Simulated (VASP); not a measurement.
# AsPt in VASP: further runs, part 2 of 2

VASP 6.6.1.

## (3) Single point, PBE

The input, INCAR:

```
PREC = Accurate
ENCUT = 520
EDIFF = 1E-7
ISMEAR = 0
SIGMA = 0.05
LREAL = F
LASPH = T
NELM = 100
ALGO = Normal
ISIF = 2
LWAVE = F
LCHARG = F
GGA = PE
NBANDS = 14
```

The input, KPOINTS:

```
Automatic mesh
0
Gamma
  12 12 12
```

The input, POSCAR:

```
AsPt
1.0
    0.0000000000      2.8551411885      2.8551411885
    2.8129469837      0.0421942048      2.8129469837
    2.8129469837      2.8129469837      0.0421942048
Pt As
1 1
Direct
    0.0000000000      0.0000000000      0.0000000000
    0.2500000000      0.2500000000      0.2500000000
```

Potentials or basis: VASP PAW PBE potentials, release 64 (Pt, As).

Started as:

```console
$ cat potpaw_PBE.64/Pt/POTCAR potpaw_PBE.64/As/POTCAR > POTCAR
$ mpirun -np 1 vasp_std > vasp.out
```

OUTCAR:

```text
PREC = Accurate
   ENCUT = 520
   EDIFF = 1E-7
   ISMEAR = 0
   LREAL = F
   LASPH = T
   NELM = 100
   ISIF = 2
   GGA = PE

 ion  position               nearest neighbor table
   1  0.000  0.000  0.000-   2 2.41   2 2.41   2 2.46   2 2.46
   2  0.250  0.250  0.250-   1 2.41   1 2.41   1 2.46   1 2.46

  LATTYP: Found a body centered orthorhombic cell.
 ALAT       =     3.9184361579
 B/A-ratio  =     1.0304568528
 C/A-ratio  =     1.4357498095

  Lattice vectors:

 A1 = (  -2.8129469837,   2.8129469837,   0.0421942048)
 A2 = (  -2.8129469837,  -2.8129469837,  -0.0421942048)
 A3 = (   2.8129469837,   0.0421942048,   2.8129469837)

Analysis of symmetry for initial positions (statically):
=====================================================================
 Subroutine PRICEL returns:
 Original cell was already a primitive cell.

 Routine SETGRP: Setting up the symmetry group for a
 body centered orthorhombic supercell.

 Subroutine GETGRP returns: Found  4 space group operations
 (whereof  4 operations were pure point group operations)
 out of a pool of  8 trial point group operations.

The static configuration has the point symmetry C_2v.

[... 174 lines left out ...]
      6       2.2760      2.00000
      7       7.7812      0.00000
      8       9.2454      0.00000
      9       9.2997      0.00000
     10       9.3696      0.00000
     11      12.1474      0.00000
     12      12.4194      0.00000
     13      12.6773      0.00000
     14      16.3667      0.00000
[... 377 lines left out ...]
      1      -6.5330      2.00000
      2      -0.2335      2.00000
      3       0.5993      2.00000
      4       0.6532      2.00000
      5       2.0825      2.00000
      6       2.4522      2.00000
      7       4.8339      2.00000
      8       6.8354      0.00000
      9       7.0260      0.00000
     10      10.6370      0.00000
     11      11.9240      0.00000
     12      13.7220      0.00000
     13      14.6029      0.00000
     14      16.7748      0.00000

 [... further k-points ...]

------------------------ aborting loop because EDIFF is reached ----------------------------------------

  FORCE on cell =-STRESS in cart. coord.  units (eV):
  Direction    XX          YY          ZZ          XY          YZ          ZX
  --------------------------------------------------------------------------------------
  -------------------------------------------------------------------------------------
  Total        0.0330566      0.0265496      0.0265496      0.0000000     -0.4254018      0.0000000
  in kB        1.1900121      0.9557676      0.9557676      0.0000000    -15.3141533      0.0000000
  external PRESSURE =       1.0338491 kB  Pullay stress =       0.0000000 kB

 VOLUME and BASIS-vectors are now :
 -----------------------------------------------------------------------------
  energy-cutoff  :      520.00
  volume of cell :       44.51
      direct lattice vectors                 reciprocal lattice vectors
     0.000000000  2.855141189  2.855141189    -0.177749528  0.175122688  0.175122688
     2.812946984  0.042194205  2.812946984     0.177749528 -0.180456374  0.180456374
     2.812946984  2.812946984  0.042194205     0.177749528  0.180456374 -0.180456374

 POSITION                                       TOTAL-FORCE (eV/Angst)
 -----------------------------------------------------------------------------------
      0.00000      0.00000      0.00000         0.339661     -0.000000     -0.000000
      1.40647      1.42757      1.42757        -0.339661      0.000000      0.000000
 -----------------------------------------------------------------------------------
    total drift:                                0.000090      0.000000      0.000000

  FREE ENERGIE OF THE ION-ELECTRON SYSTEM (eV)
  ---------------------------------------------------
  free  energy   TOTEN  =       -11.0471097334 eV

  energy  without entropy=      -11.0451839369  energy(sigma->0) =      -11.04614684
```

OSZICAR:

```text
N       E                     dE             d eps       ncg     rms          rms(c)
DAV:   1     0.622787686625E+02    0.62279E+02   -0.63947E+03  7976   0.891E+02
DAV:   2    -0.947243788908E+01   -0.71751E+02   -0.65393E+02  9460   0.183E+02
DAV:   3    -0.114415608178E+02   -0.19691E+01   -0.19572E+01  9636   0.302E+01
DAV:   4    -0.114542000423E+02   -0.12639E-01   -0.12638E-01  9364   0.269E+00
DAV:   5    -0.114543872299E+02   -0.18719E-03   -0.18719E-03 10216   0.339E-01    0.895E+00
DAV:   6    -0.111123271978E+02    0.34206E+00   -0.18411E+00  8038   0.114E+01    0.448E+00
DAV:   7    -0.110609254834E+02    0.51402E-01   -0.16298E-01  8086   0.366E+00    0.270E+00
DAV:   8    -0.110471832687E+02    0.13742E-01   -0.21069E-02  9076   0.115E+00    0.240E-01
DAV:   9    -0.110470406463E+02    0.14262E-03   -0.73816E-04  9822   0.214E-01    0.137E-01
DAV:  10    -0.110471036241E+02   -0.62978E-04   -0.26224E-04  8590   0.933E-02    0.179E-02
DAV:  11    -0.110471083562E+02   -0.47321E-05   -0.13122E-05  9940   0.271E-02    0.649E-03
DAV:  12    -0.110471095003E+02   -0.11441E-05   -0.32759E-06  8548   0.127E-02    0.321E-03
DAV:  13    -0.110471096478E+02   -0.14746E-06   -0.39929E-07  9508   0.424E-03    0.618E-04
DAV:  14    -0.110471097334E+02   -0.85658E-07   -0.37725E-08  6590   0.124E-03
   1 F= -.11047110E+02 E0= -.11046147E+02  d E =-.192580E-02
```

Wall time 75 s (1 thread of Intel Xeon 6975P-C (Granite Rapids), shared host); peak memory 0.32 GiB.

What came out:

* Free energy: -11.0471 eV
* Pressure: 0.1 GPa
* Largest force: 0.340 eV/Å
* Band gap on the k mesh: zero (an odd number of electrons rules out a gap without spin polarisation)

Forces on the atoms (eV/Å):
```
Pt   0.340  0.000  0.000
As  -0.340  0.000  0.000
```

Stress tensor (GPa, compression positive):
```
 0.12  0.00  0.00
 0.00  0.10 -1.53
 0.00 -1.53  0.10
```

Levels at points of the mesh, in eV from the Fermi level:
| k point | band 4 | band 5 | band 6 | band 7 | band 8 | band 9 | band 10 | band 11 |
| --- | --- | --- | --- | --- | --- | --- | --- | --- |
| (0.00, 0.00, 0.00) | -5.22 | -3.19 | -3.18 | 2.32 | 3.79 | 3.84 | 3.91 | 6.69 |
| (0.50, 0.00, 0.00) | -4.90 | -3.02 | -3.01 | -2.67 | 1.72 | 1.82 | 3.90 | 8.33 |
| (0.00, 0.50, 0.00) | -4.85 | -3.01 | -3.01 | -2.67 | 1.55 | 1.63 | 3.72 | 8.19 |
| (0.50, 0.50, 0.00) | -3.96 | -3.05 | -2.81 | -2.55 | -0.79 | -0.79 | 5.10 | 5.57 |
| (0.00, 0.50, 0.50) | -3.87 | -3.05 | -2.81 | -2.55 | -1.02 | -0.56 | 5.00 | 5.68 |

Caveat: spin-orbit coupling is left out, which moves the levels of the heavy elements.

## (4) Single point, PBE (atoms moved at random and the cell strained at random)

The input, INCAR:

```
SYSTEM = AsPt
  PREC = Accurate
  ENCUT = 520
  EDIFF = 1E-6
  ISMEAR = 0
  SIGMA = 0.05
  LREAL = .False.
  LASPH = .True.
  NELM = 100
  ALGO = Normal
  ISIF = 2
  LWAVE = .False.
  LCHARG = .False.
  GGA = PE
  NBANDS = 14
```

The input, KPOINTS:

```
Automatic mesh
0
Gamma
  12 12 12
  0 0 0
```

The input, POSCAR:

```
AsPt
1.0
   -0.0026969967      2.8554975002      2.8015563733
    2.7752547517      0.0082938527      2.7905655238
    2.7668478093      2.8360997083      0.0167007951
Pt As
1 1
Direct
   -0.0022192497     -0.0005897457     -0.0024570391
    0.2522192497      0.2505897457      0.2524570391
```

Started as:

```console
$ cat potpaw_PBE.64/Pt/POTCAR potpaw_PBE.64/As/POTCAR > POTCAR
$ mpirun -np 1 vasp_std > vasp.out
```

Wall time 3.4 min (1 thread of Intel Xeon 6975P-C (Granite Rapids), shared host); peak memory 0.67 GiB.

The run converged. Its results:

```
Free energy            : -11.0423 eV
Pressure               : 1.6 GPa
Largest force          : 0.408 eV/Å
Band gap on the k mesh : zero (an odd number of electrons rules out a gap without spin polarisation)
```

Forces in eV/Å, atoms in the order of the input:
```
Pt   0.279  0.287  0.079
As  -0.279 -0.287 -0.079
```

Stress tensor (GPa, compression positive):
```
 1.56 -0.39 -1.23
-0.39  1.60 -1.36
-1.23 -1.36  1.56
```

Levels at points of the mesh, in eV from the Fermi level:
```tsv
k point	band 5	band 6	band 7	band 8	band 9	band 10
(0.00, 0.00, 0.00)	-3.28	-3.19	2.39	3.80	3.92	4.01
(0.50, 0.00, 0.00)	-3.09	-3.05	-2.74	1.59	1.78	3.93
(0.00, 0.50, 0.00)	-3.10	-3.04	-2.71	1.65	1.71	3.83
(0.50, 0.50, 0.00)	-3.09	-2.87	-2.54	-0.90	-0.75	5.11
(0.00, 0.00, 0.50)	-3.10	-3.04	-2.75	1.49	1.71	3.84
(0.50, 0.00, 0.50)	-3.17	-2.84	-2.65	-0.84	-0.70	5.26
(0.00, 0.50, 0.50)	-3.06	-2.87	-2.52	-0.96	-0.73	5.06
(0.50, 0.50, 0.50)	-3.05	-3.03	-2.63	1.79	1.87	3.82
```

Caveat: the cell differs from its parent crystal (atoms moved at random and the cell strained at random); spin-orbit coupling is left out, which moves the levels of the heavy elements.

## (5) Single point, PBE, non-collinear spin, zero start, spin-orbit coupling

The input, INCAR:

```
PREC = Accurate ; ENCUT = 520
EDIFF = 1E-6 ; ISMEAR = 0
SIGMA = 0.05 ; LREAL = False
LASPH = True ; NELM = 150
ALGO = Normal ; ISIF = 2
LWAVE = False ; LCHARG = False
MAGMOM = 0 0 0 0 0 0 ; LORBIT = 11
LSORBIT = True ; GGA_COMPAT = False
LORBMOM = True ; LMAXMIX = 4
GGA = PE ; NBANDS = 27
```

The input, KPOINTS:

```
regular mesh
0
Gamma
  12 12 12
```

The input, POSCAR:

```
AsPt
1.0
    0.0000000000      2.8129469837      2.8129469837
    2.8129469837      0.0000000000      2.8129469837
    2.8129469837      2.8129469837      0.0000000000
Pt As
1 1
Direct
    0.0000000000      0.0000000000      0.0000000000
    0.2500000000      0.2500000000      0.2500000000
```

Started as:

```console
$ cat potpaw_PBE.64/Pt/POTCAR potpaw_PBE.64/As/POTCAR > POTCAR
$ mpirun -np 1 vasp_ncl > vasp.out
```

Run time: 2.5 min. Hardware: 1 thread of Intel Xeon 6975P-C (Granite Rapids), shared host; peak memory 0.41 GiB.

It converged, with:

```
Free energy                                           : -11.3976 eV
Pressure                                              : -0.1 GPa
Net moment                                            : 0.00 μB per cell
Valence electrons inside the program's atomic spheres : Pt 9.38; As 2.74
```

Moments on the atoms (μB; x, y, z):
```
Pt  0.00 0.00 0.00
As  0.00 0.00 0.00
```

## (6) Summary

```csv
level,spin,cell,gap on the mesh (eV),pressure (GPa),largest force (eV/Å)
r2SCAN,off,"a = 3.978 Å, angles 60.0°, 2 atoms, atomic positions A",none,-3.6,-
PBE,off,"a = 4.038, b = 3.978, c = 3.978 Å, angles 59.0, 59.5, 59.5°, 2 atoms, atomic positions A",none,0.1,0.34
PBE,off,"a = 4.000, b = 3.936, c = 3.962 Å, angles 60.2, 59.1, 60.2°, 2 atoms, atomic positions B",none,1.6,0.41
PBE,"non-collinear, zero start, SOC","a = 3.978 Å, angles 60.0°, 2 atoms, atomic positions A",-,-0.1,-
```

Alike in all rows: task single point; potentials or basis VASP PAW PBE potentials, release 64 (Pt, As); k mesh 12 × 12 × 12; cutoff (eV) 520; smearing gaussian 0.05 eV.

Caveats: spin-orbit coupling is left out, which moves the levels of the heavy elements (at least some runs); the cell stands under tension (at least some runs); the PAW data sets were made with another functional, which shifts forces and pressure a little (at least some runs).

Total energies depend on the potentials used, so only differences within one code and one set of settings carry meaning.
